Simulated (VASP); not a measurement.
# NiBiI3 in VASP: single point with PBE

Aim: the single point of NiBiI3 with PBE.

Program: VASP 6.6.1. These are calculated values, not measurements. Logs are shortened: lines on timing, memory, paths and dates and some standing lists are left out, and cuts for length are marked.

### Step 1. The cell of the first run

The typed cell holds 10 atoms: a = 7.696 Å, b = 7.696 Å, c = 6.424 Å, α = 90.00°, β = 90.00°, γ = 120.00°.

### Step 2. Single point, PBE

Contents of INCAR:

```
  PREC = Accurate
  ENCUT = 600
  EDIFF = 1E-6
  ISMEAR = 1
  SIGMA = 0.2585
  LREAL = False
  LASPH = True
  NELM = 120
  ALGO = Normal
  ISIF = 2
  LWAVE = False
  LCHARG = False
  GGA = PE
  NBANDS = 57
  GGA_COMPAT = False
```

Contents of KPOINTS:

```
Automatic mesh
0
Gamma
  5 5 5
```

Contents of POSCAR:

```
NiBiI3
1.0
    7.6964620000      0.0000000000      0.0000000000
   -3.8482310000      6.6653330000      0.0000000000
    0.0000000000      0.0000000000      6.4236950000
Bi Ni I
2 2 6
Direct
    0.3333000000      0.6667000000      0.7500000000
    0.6666000000      0.3333000000      0.2500000000
    0.0000000000      0.0000000000      0.0000000000
    0.0000000000      0.0000000000      0.5000000000
    0.1575200000      0.3150400000      0.2500000000
    0.8424800000      0.1575200000      0.7500000000
    0.6849600000      0.8424800000      0.2500000000
    0.8424800000      0.6849600000      0.7500000000
    0.1575200000      0.8424800000      0.2500000000
    0.3150400000      0.1575200000      0.7500000000
```

Potentials or basis: VASP PAW PBE potentials, release 64 (Bi_d, Ni, I).

Launch:

```sh
cat potpaw_PBE.64/Bi_d/POTCAR potpaw_PBE.64/Ni/POTCAR potpaw_PBE.64/I/POTCAR > POTCAR
mpirun -np 1 vasp_std > vasp.out
```

OUTCAR:

```text
PREC = Accurate
   ENCUT = 600
   EDIFF = 1E-6
   ISMEAR = 1
   LREAL = False
   LASPH = True
   NELM = 120
   ISIF = 2
   GGA = PE

 ion  position               nearest neighbor table
   1  0.333  0.667  0.750-
   2  0.667  0.333  0.250-
   3  0.000  0.000  0.000-   6 2.64   9 2.64   7 2.64  10 2.64   5 2.64   8 2.64
   4  0.000  0.000  0.500-   6 2.64   9 2.64   7 2.64  10 2.64   5 2.64   8 2.64
   5  0.158  0.315  0.250-   3 2.64   4 2.64
   6  0.842  0.158  0.750-   3 2.64   4 2.64
   7  0.685  0.842  0.250-   3 2.64   4 2.64
   8  0.842  0.685  0.750-   3 2.64   4 2.64
   9  0.158  0.842  0.250-   3 2.64   4 2.64
  10  0.315  0.158  0.750-   3 2.64   4 2.64

  LATTYP: Found a hexagonal cell.
 ALAT       =     7.6964620000
 C/A-ratio  =     0.8346295999

  Lattice vectors:

 A1 = (   7.6964620000,   0.0000000000,   0.0000000000)
 A2 = (  -3.8482310000,   6.6653330000,   0.0000000000)
 A3 = (   0.0000000000,   0.0000000000,   6.4236950000)

Analysis of symmetry for initial positions (statically):
=====================================================================
 Subroutine PRICEL returns:
 Original cell was already a primitive cell.

 Routine SETGRP: Setting up the symmetry group for a
 hexagonal supercell.

 Subroutine GETGRP returns: Found  4 space group operations
 (whereof  2 operations were pure point group operations)
 out of a pool of 24 trial point group operations.

The static configuration has the point symmetry C_2 .
 The point group associated with its full space group is C_2v.

Analysis of symmetry for dynamics (positions and initial velocities):
=====================================================================
 Subroutine PRICEL returns:
 Original cell was already a primitive cell.

 Routine SETGRP: Setting up the symmetry group for a
 hexagonal supercell.

 Subroutine GETGRP returns: Found  4 space group operations
 (whereof  2 operations were pure point group operations)
 out of a pool of 24 trial point group operations.

The dynamic configuration has the point symmetry C_2 .
 The point group associated with its full space group is C_2v.

 Subroutine INISYM returns: Found  4 space group operations
 (whereof  2 operations are pure point group operations),
 and found     1 'primitive' translations

----------------------------------------------------------------------------------------

                                     Primitive cell

  volume of cell :     329.5322

  direct lattice vectors                    reciprocal lattice vectors
     7.696462000  0.000000000  0.000000000     0.129929830  0.075015007  0.000000000
    -3.848231000  6.665333000  0.000000000     0.000000000  0.150030014  0.000000000
     0.000000000  0.000000000  6.423695000     0.000000000  0.000000000  0.155673643

  length of vectors
     7.696462000  7.696463203  6.423695000     0.150030037  0.150030014  0.155673643

  position of ions in fractional coordinates (direct lattice)
     0.333300000  0.666700000  0.750000000
     0.666600000  0.333300000  0.250000000
     0.000000000  0.000000000  0.000000000
     0.000000000  0.000000000  0.500000000
     0.157520000  0.315040000  0.250000000
     0.842480000  0.157520000  0.750000000
     0.684960000  0.842480000  0.250000000
     0.842480000  0.684960000  0.750000000
     0.157520000  0.842480000  0.250000000
     0.315040000  0.157520000  0.750000000

  ion indices of the primitive-cell ions
   primitive index   ion index
                 1           1
                 2           2
                 3           3
                 4           4
                 5           5
                 6           6
                 7           7
                 8           8
                 9           9
                10          10

----------------------------------------------------------------------------------------

 KPOINTS: Automatic mesh

Automatic generation of k-mesh.
 Grid dimensions read from file:
 generate k-points for:    5    5    5

 Generating k-lattice:

  Cartesian coordinates                     Fractional coordinates (reciprocal lattice)
     0.025985966  0.015003001  0.000000000     0.200000000  0.000000000  0.000000000
     0.000000000  0.030006003  0.000000000     0.000000000  0.200000000  0.000000000
     0.000000000  0.000000000  0.031134729     0.000000000  0.000000000  0.200000000

  Length of vectors
     0.030006007  0.030006003  0.031134729

  Shift w.r.t. Gamma in fractional coordinates (k-lattice)
     0.000000000  0.000000000  0.000000000

 Subroutine IBZKPT returns following result:
 ===========================================

 Found     27 irreducible k-points:

 Following reciprocal coordinates:
            Coordinates               Weight
  0.000000  0.000000  0.000000      1.000000
  0.200000  0.000000  0.000000      4.000000
  0.000000  0.200000  0.000000      2.000000
  0.400000  0.000000  0.000000      4.000000
  0.000000  0.400000  0.000000      2.000000
  0.200000  0.200000  0.000000      4.000000
[... 16 lines left out ...]
  0.000000  0.400000  0.400000      4.000000
  0.200000  0.200000  0.400000      8.000000
 [... further k-points ...]
   k-points           NKPTS =     27   k-points in BZ     NKDIM =     27   number of bands    NBANDS=     57
   number of dos      NEDOS =    301   number of ions     NIONS =     10
   total plane-waves  NPLWV = 221184
   dimension x,y,z NGX =    64 NGY =   64 NGZ =   54
   dimension x,y,z NGXF=   128 NGYF=  128 NGZF=  108
   ions per type =               2   2   6
   NGX,Y,Z   is equivalent  to a cutoff of  13.82, 13.82, 13.98 a.u.
   NGXF,Y,Z  is equivalent  to a cutoff of  27.65, 27.65, 27.95 a.u.
 SYSTEM =  unknown system
   PREC   = accura    normal or accurate (medium, high low for compatibility)
   ISTART =      0    job   : 0-new  1-cont  2-samecut
   ICHARG =      2    charge: 1-file 2-atom 10-const
   ISPIN  =      1    spin polarized calculation?
   LNONCOLLINEAR =      F non collinear calculations
   LSORBIT =      F    spin-orbit coupling
   LASPH  =      T    aspherical Exc in radial PAW
   ENCUT  =  600.0 eV  44.10 Ry    6.64 a.u.  15.37 15.37 12.83*2*pi/ulx,y,z
   NELM   =    120;   NELMIN=  2; NELMDL= -5     # of ELM steps
   EDIFF  = 0.1E-05   stopping-criterion for ELM
   LREAL  =      F    real-space projection
   EDIFFG = 0.1E-04   stopping-criterion for IOM
   NSW    =      0    number of steps for IOM
   IBRION =     -1    ionic relax: 0-MD 1-quasi-New 2-CG
   NFREE  =      0    steps in history (QN), initial steepest desc. (CG)
   ISIF   =      2    stress and relaxation
   ISYM   =      2    0-nonsym 1-usesym 2-fastsym
   POTIM  = 0.5000    time-step for ionic-motion
   TEBEG  =    0.0;   TEEND  =   0.0 temperature during run
   PSTRESS=    0.0 pullay stress
   NELECT =      92.0000    total number of electrons
   NUPDOWN=      -1.0000    fix difference up-down
   EMIN   =  10.00;   EMAX   =-10.00  energy-range for DOS
   EFERMI =   0.00;   METHOD = LEGACY
   ISMEAR =     1;   SIGMA  =   0.26  broadening in eV -4-tet -1-fermi 0-gaus
   EFERMI_NEDOS =   21; number of points for ismear=-14 and -15
   IALGO  =     38    algorithm
   IMIX   =      4    mixing-type and parameters
     AMIX     =   0.40;   BMIX     =  1.00
     AMIX_MAG =   1.60;   BMIX_MAG =  1.00
  volume/ion in A,a.u.               =      32.95       222.38
  Fermi-wavevector in a.u.,A,eV,Ry     =   1.069970  2.021950 15.576428  1.144835
  Thomas-Fermi vector in A             =   2.205665
   LORBIT       =      0    0 simple, 1 ext, 2 COOP (PROOUT), +10 PAW based schemes
   GGA     = PE    functional components
   LHFCALC =     F    Hartree Fock is set to
   AEXX    =    0.0000 exact exchange contribution
   IVDW    =     0    specifies the selected vdW correction
   LEPSILON=     F    determine dielectric tensor
   LRPA    =     F    only Hartree local field effects (RPA)
 non-spin polarized calculation
 Methfessel and Paxton  Order N= 1 SIGMA  =   0.26
  energy-cutoff  :      600.00
  volume of cell :      329.53
 maximum number of plane-waves:     11048
 NGX is ok and might be reduce to    64
   NGX = 31   NGY = 31   NGZ = 25

 number of electron      91.9999999 magnetization

 Free energy of the ion-electron system (eV)
  ---------------------------------------------------
  ext. energy  EPLUGINS =         0.00000000
  ---------------------------------------------------
  free energy    TOTEN  =       -25.88732075 eV

  energy without entropy =      -25.86093664  energy(sigma->0) =      -25.87852605

 E-fermi :   5.0630     XC(G=0):  -9.0617

 val. band max:        5.0323371189   @ k =   0.4000   0.0000   0.2000
 cond. band min:       5.0659532221   @ k =   0.4000   0.0000   0.0000
 fundamental gap:      0.0336161032
 Fermi energy:         5.0629857120

 k-point     1 :       0.0000    0.0000    0.0000
  band No.  band energies     occupation
      1     -18.1690      2.00000
      2     -18.1690      2.00000
      3     -18.1690      2.00000
      4     -18.1690      2.00000
      5     -18.1303      2.00000
      6     -18.1302      2.00000
[... 49 lines left out ...]
     56       9.8017     -0.00000
     57       9.8019     -0.00000

 k-point     2 :       0.2000    0.0000    0.0000
  band No.  band energies     occupation
      1     -18.1690      2.00000
      2     -18.1690      2.00000
      3     -18.1689      2.00000
      4     -18.1689      2.00000
      5     -18.1303      2.00000
      6     -18.1302      2.00000
[... 49 lines left out ...]
     56      10.1104     -0.00000
     57      10.2762      0.00000

 k-point     3 :       0.0000    0.2000    0.0000
  band No.  band energies     occupation
      1     -18.1690      2.00000
      2     -18.1690      2.00000
      3     -18.1689      2.00000
      4     -18.1689      2.00000
      5     -18.1303      2.00000
      6     -18.1302      2.00000
[... 1194 lines left out ...]
      1     -18.1690      2.00000
      2     -18.1690      2.00000
      3     -18.1689      2.00000
      4     -18.1689      2.00000
      5     -18.1301      2.00000
      6     -18.1301      2.00000
[... 49 lines left out ...]
     56      10.3214      0.00000
     57      10.3753      0.00000

 k-point    24 :       0.2000    0.2000    0.4000
  band No.  band energies     occupation
      1     -18.1690      2.00000
      2     -18.1690      2.00000
      3     -18.1689      2.00000
      4     -18.1689      2.00000
      5     -18.1301      2.00000
      6     -18.1301      2.00000
[... 49 lines left out ...]
     56      10.3286      0.00000
     57      10.5024      0.00000

 [... further k-points ...]

------------------------ aborting loop because EDIFF is reached ----------------------------------------

  FORCE on cell =-STRESS in cart. coord.  units (eV):
  Direction    XX          YY          ZZ          XY          YZ          ZX
  --------------------------------------------------------------------------------------
  -------------------------------------------------------------------------------------
  Total       -2.7196897     -2.7200808     -1.2330418      0.0000000      0.0000000      0.0000000
  in kB      -13.2230625    -13.2249640     -5.9950179      0.0000000      0.0000000      0.0000000
  external PRESSURE =     -10.8143481 kB  Pullay stress =       0.0000000 kB

 VOLUME and BASIS-vectors are now :
 -----------------------------------------------------------------------------
  energy-cutoff  :      600.00
  volume of cell :      329.53
      direct lattice vectors                 reciprocal lattice vectors
     7.696462000  0.000000000  0.000000000     0.129929830  0.075015007  0.000000000
    -3.848231000  6.665333000  0.000000000     0.000000000  0.150030014  0.000000000
     0.000000000  0.000000000  6.423695000     0.000000000  0.000000000  0.155673643

 POSITION                                       TOTAL-FORCE (eV/Angst)
 -----------------------------------------------------------------------------------
     -0.00038      4.44378      4.81777        -0.000256      0.000131     -0.000000
      3.84785      2.22156      1.60592        -0.000256     -0.000131     -0.000000
      0.00000      0.00000      0.00000        -0.000082      0.000000     -0.000000
      0.00000      0.00000      3.21185        -0.000082      0.000000     -0.000000
     -0.00000      2.09985      1.60592         0.000215      0.584359     -0.000000
      5.87794      1.04992      4.81777        -0.506186      0.292227     -0.000000
      2.02971      5.61541      1.60592        -0.506186     -0.292227     -0.000000
      3.84823      4.56549      4.81777         0.000215     -0.584359     -0.000000
     -2.02971      5.61541      1.60592         0.506308     -0.292049     -0.000000
      1.81852      1.04992      4.81777         0.506308      0.292049      0.000000
 -----------------------------------------------------------------------------------
    total drift:                                0.000040     -0.000000     -0.000000

  FREE ENERGIE OF THE ION-ELECTRON SYSTEM (eV)
  ---------------------------------------------------
  free  energy   TOTEN  =       -25.8873207521 eV

  energy  without entropy=      -25.8609366361  energy(sigma->0) =      -25.87852605
```

It took 18 min on 1 thread of Intel Xeon 8259CL, shared host; peak memory 0.83 GiB.

What came out:

* Free energy: -25.8873 eV
* Pressure: -1.1 GPa
* Largest force: 0.585 eV/Å
* Band gap on the k mesh: zero (bands 46 and 47 overlap by 0.53 eV)

Forces in eV/Å, atoms in the order of the input:
```
Bi   0.000  0.000  0.000
Bi   0.000  0.000  0.000
Ni   0.000  0.000  0.000
Ni   0.000  0.000  0.000
I    0.000  0.584  0.000
I   -0.506  0.292  0.000
I   -0.506 -0.292  0.000
I    0.000 -0.584  0.000
I    0.506 -0.292  0.000
I    0.506  0.292  0.000
```

Caveat: spin-orbit coupling is left out, which moves the levels of the heavy elements; the run has no spin polarisation; semilocal functionals often make such compounds metallic where correlation or magnetic order opens a gap, which also shifts bond lengths. Spin polarisation is off, so any magnetic state and its effect on volume and gap are missing.

The gap in the log of VASP goes by the Fermi energy; the results here count the filled bands.